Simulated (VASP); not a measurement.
Input of a VASP 6.6.1 run:

The input POSCAR:

```
CaSe
1.0
    5.0055965840      0.0000000000      0.0000000000
   -2.5027982920      4.3349738028      0.0000000000
    0.0000000000      0.0000000000      5.8757325198
Ca Se
2 2
Direct
    0.3264034137      0.6647994039     -0.0640233364
    0.6699043585      0.3305016513      0.4341220420
    0.3317254775      0.6635680239      0.4397547014
    0.6701483189      0.3388168111      0.9377319307
```

The input INCAR.step1:

```
ALGO = Normal
EDIFF = 1E-4
ENCUT = 520
GGA = PE
ISMEAR = -1
LASPH = True
LCHARG = False
LREAL = False
LWAVE = True
NBANDS = 24
NELM = 100
PREC = Accurate
SIGMA = 0.02
```

The input INCAR.step2:

```
ALGO = Normal
EDIFF = 1E-6
ENCUT = 520
ISIF = 2
ISMEAR = -1
ISTART = 1
LASPH = True
LCHARG = False
LMIXTAU = True
LREAL = False
LWAVE = False
METAGGA = R2SCAN
NBANDS = 24
NELM = 100
PREC = Accurate
SIGMA = 0.02
```

Contents of KPOINTS:

```
k-points
0
Gamma
  6 6 2
```

Potentials or basis: VASP PAW PBE potentials, release 64 (Ca_sv, Se).

Run with:

```console
$ cat potpaw_PBE.64/Ca_sv/POTCAR potpaw_PBE.64/Se/POTCAR > POTCAR
$ cp INCAR.step1 INCAR
$ mpirun -np 1 vasp_std > vasp.out
$ cp INCAR.step2 INCAR
$ mpirun -np 1 vasp_std > vasp.out
```

Task: Predict the pressure.

Result: 0.3 GPa.

Task: Estimate the band gap on the k mesh.

Result: 2.89 eV, indirect (least direct gap 3.04 eV).

Task: What does it give for the largest force?

Result: 0.198 eV/Å.

Forces in eV/Å, atoms in the order of the input:
```
Ca   0.153  0.111  0.061
Ca  -0.105  0.003  0.089
Se   0.078  0.027 -0.101
Se  -0.126 -0.141 -0.048
```

Caveat: the k points lie up to 0.53 Å⁻¹ apart; the PAW data sets were made with another functional, which shifts forces and pressure a little. A k mesh can miss the band edges.

Run time: the r2SCAN single point behind this (4 atoms in its input) took 7.1 min on one MPI rank of Intel Xeon Platinum 8259CL (Skylake/Cascade Lake). The host was shared, so the time is rough.
